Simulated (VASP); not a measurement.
Set up this calculation in VASP 6.6.1, as the native input.

| Property | Result |
| --- | --- |
| Task | single point |
| Functional | PBE |
| Potentials or basis | VASP PAW PBE potentials, release 64 (Mg, C, O) |
| Cutoff | 520 eV |
| k mesh | 1 × 1 × 1 |
| Occupations | fermi-dirac, width 0.01 eV |
| Spin | no spin polarisation |
| Dipole correction | no |
| Further INCAR settings | LREAL = Auto; ALGO = Normal; EDIFF = 1e-06; NBANDS = 87 |

The structure of Mg15CO16 (a cell with a defect) lies in POSCAR:

```
Mg15CO16
1.0
   -4.2543812303      4.2543812303      4.2543812303
    4.2543812303     -4.2543812303      4.2543812303
    4.2543812303      4.2543812303     -4.2543812303
Mg C O
15 1 16
Direct
   -0.0108607504     -0.0002999072      0.0092882339
   -0.0127614893      0.2534763576      0.7406841022
    0.0131511758      0.4996129355      0.4851870539
    0.0079673234      0.7441196861      0.2521216116
    0.2489567346     -0.0010559350      0.7487213615
    0.2462171670      0.2551087968      0.4903656430
    0.2333820081      0.7457605392     -0.0131748433
    0.4890491100     -0.0004756987      0.5091987813
    0.5115185632      0.2534673333      0.2649555577
    0.5130671323      0.4996167525     -0.0147282326
    0.4907208552      0.7441233759      0.7348733013
    0.7496304747      0.0002874760      0.2493969720
    0.7634676122      0.2551105658      0.0076175651
    0.7492804661      0.4996116206      0.7490571799
    0.7576756015      0.7457690195      0.5111120184
    0.2982719779      0.4996260686      0.2001043818
   -0.0081661045     -0.0003759137      0.5065212417
   -0.0218781234      0.2269328891      0.2475380361
   -0.0192390064      0.4996175612     -0.0237034731
    0.0045799858      0.7669221733      0.7610729945
    0.2486643806     -0.0003838893      0.2496800944
    0.2727254039      0.3092850982      0.0352883845
    0.2462430262      0.4996193207      0.7441507939
    0.2508002516      0.7723016924      0.5202242572
    0.4918286885     -0.0003853575      0.0065159006
    0.4941815749      0.2480661598      0.7526158193
    0.5220467736      0.4996180931      0.5175765470
    0.4630635285      0.6899646190      0.2256283652
    0.7486621923     -0.0003823206      0.7496779518
    0.7372771155      0.2323171928      0.4937665062
    0.7541907218      0.4996196433      0.2520989336
    0.7457294056      0.7511670956      0.0041675296
```

The input as run:

INCAR

```
  PREC = Accurate
  ENCUT = 520
  EDIFF = 1E-6
  ISMEAR = -1
  SIGMA = 0.01
  LREAL = Auto
  LASPH = T
  NELM = 120
  ALGO = Normal
  ISIF = 2
  LWAVE = F
  LCHARG = T
  GGA = PE
  LELF = T
  LVHAR = T
  NBANDS = 87
  GGA_COMPAT = F
```

KPOINTS

```
regular mesh
0
Gamma
  1 1 1
```

Potentials or basis: VASP PAW PBE potentials, release 64 (Mg, C, O).

The run is started by

```console
$ cat potpaw_PBE.64/Mg/POTCAR potpaw_PBE.64/C/POTCAR potpaw_PBE.64/O/POTCAR > POTCAR
$ mpirun -np 1 vasp_gam > vasp.out
```

Results of the run:

- Pressure: 2.3 GPa
- Largest force: 0.279 eV/Å
- Band gap on the k mesh: 2.83 eV

Caveat: the k points lie up to 1.04 Å⁻¹ apart.

It took 69 s on 1 thread of Intel(R) Xeon(R) Processor (Emerald Rapids), on a shared host, peak memory 0.4 GiB.
